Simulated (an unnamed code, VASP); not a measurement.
## One calculation of MgSe, two programs

```xyz
2
Lattice="0.0000 2.9735 3.0627 2.9735 0.0000 3.0627 2.9735 2.9735 0.0000" Properties=species:S:1:pos:R:3 pbc="T T T"
Mg    0.0000    0.0000    0.0000
Se    1.4868    1.4868    1.5314
```

Change from the starting cell: uniaxial_z strain +3.0%.

Alike in both runs: task single point; functional PBE; k mesh 8 × 8 × 8; occupations fermi-dirac, width 0.02 eV; no spin polarisation.

|  | VASP | unnamed code |
| --- | --- | --- |
| version | VASP 6.6.1 | unnamed code |
| potentials or method | VASP PAW PBE potentials, release 64 (Mg, Se) | plane waves, PAW |
| plane-wave cutoff (eV) | 600 | 420 |
| valence electrons in the cell | 8 | 26 |

|  | VASP | unnamed code | unnamed code less VASP |
| --- | --- | --- | --- |
| gap on the k mesh at the Fermi level (eV) | 2.48 | 2.49 | +0.008 |
| pressure (GPa) | -0.3 | -0.3 | +0.05 |
| traceless stress, the component that is largest in VASP (GPa) | -0.41 | -0.40 | +0.004 |

The functional is the same, so the differences come from potentials, cutoffs and numerics. VASP's potentials hold 8 valence electrons a cell and the unnamed code's 26, so a difference there can come from the potentials and not from the codes.

Run times:

- unnamed code: 2.1 s of wall time on 2 threads of an AMD EPYC 7R13 (Zen 3), started by `dft run input.yaml --threads 2 --pin off --max-ram 29491MiB --backend cpu --events-out ev --progress --plain --runs-dir out`.

Each time is that of a single run on a shared host, so it is rough. A time includes anything else that the run computed. The unnamed code was a development build.
